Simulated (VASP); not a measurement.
Set up this calculation in VASP 6.6.1, as the native input.

- Task: single point
- Functional: PBE
- Potentials or basis: VASP PAW PBE potentials, release 64 (Li_sv)
- Cutoff: 520 eV
- k mesh: 8 × 4 × 4
- Occupations: gaussian, width 0.2 eV
- Spin: no spin polarisation
- Dipole correction: no
- Further INCAR settings: ALGO = Fast; EDIFF = 1e-06; NBANDS = 14

The structure of Li lies in POSCAR:

```
Li
1.0
    0.0000000000     -2.7325652905      0.0000000000
   -5.4651305810      0.0000000000      0.0000000000
    0.0000000000      0.0000000000     -5.4651305810
Li
4
Direct
    0.0000000000      0.0000000000      0.0000000000
    0.0000000000      0.0000000000      0.5000000000
    0.0000000000      0.5000000000      0.0000000000
    0.0000000000      0.5000000000      0.5000000000
```

This isn't the form of Li at room conditions, which is bcc.

These files were run (other wordings do the same):

INCAR

```
SYSTEM = Li
PREC = Accurate
ENCUT = 520
EDIFF = 1E-6
ISMEAR = 0
SIGMA = 0.2
LREAL = .False.
LASPH = .True.
NELM = 60
ALGO = Fast
ISIF = 2
LWAVE = .False.
LCHARG = .False.
GGA = PE
NBANDS = 14
```

KPOINTS

```
regular mesh
0
Gamma
  8 4 4
  0 0 0
```

Potentials or basis: VASP PAW PBE potentials, release 64 (Li_sv).

The run is started by

```sh
$ cat potpaw_PBE.64/Li_sv/POTCAR > POTCAR
$ mpirun -np 1 vasp_std > vasp.out
```

It gave:

* Band gap on the k mesh: zero (bands 6 and 7 overlap by 3.83 eV)

It took 19 s on 1 thread of Intel(R) Xeon(R) Platinum 8559C (Emerald Rapids), with other jobs on the host, peak memory 0.17 GiB.
